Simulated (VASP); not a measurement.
Here is a VASP 6.6.1 calculation.

The input INCAR:

```
SYSTEM = Na
PREC     = Accurate       ! precision mode
ENCUT    = 520            ! plane-wave cutoff, eV
EDIFF    = 1E-7           ! SCF threshold, eV
ISMEAR   = 0              ! smearing method
SIGMA    = 0.15           ! smearing width, eV
LREAL    = .FALSE.        ! projectors in reciprocal space
LASPH    = .TRUE.         ! aspherical terms in the spheres
NELM     = 60             ! most SCF steps
ALGO     = Fast           ! electronic algorithm
ISIF     = 2              ! what is computed and relaxed
LWAVE    = .FALSE.        ! write WAVECAR
LCHARG   = .TRUE.         ! write CHGCAR
GGA      = PE             ! functional
LELF     = .TRUE.         ! ELF
LVHAR    = .TRUE.       
NBANDS   = 10             ! bands
```

Contents of KPOINTS:

```
regular mesh
0
G
  16 16 16
  0 0 0
```

The input POSCAR:

```
Na
1.0
   -2.1492625000      2.1492625000      2.1175000000
    2.1492625000     -2.1492625000      2.1175000000
    2.1492625000      2.1492625000     -2.1175000000
Na
1
Direct
    0.0000000000      0.0000000000      0.0000000000
```

Potentials or basis: VASP PAW PBE potentials, release 64 (Na_pv).

The run is started by

```sh
$ cat potpaw_PBE.64/Na_pv/POTCAR > POTCAR
$ mpirun -np 1 vasp_std > vasp.out
```

Task: What does it give for the band gap on the k mesh?

Result: Zero (an odd number of electrons rules out a gap without spin polarisation).

Task: What does it give for the pressure?

Result: -0.4 GPa.

Caveat: the cell differs from its parent crystal (strain +0.015 along x and y, +0.000 along z).

Run time: the PBE single point behind this needed 44 s of wall time on one MPI rank of Intel Xeon 6975P-C (Granite Rapids). The host was shared, so the time is rough.
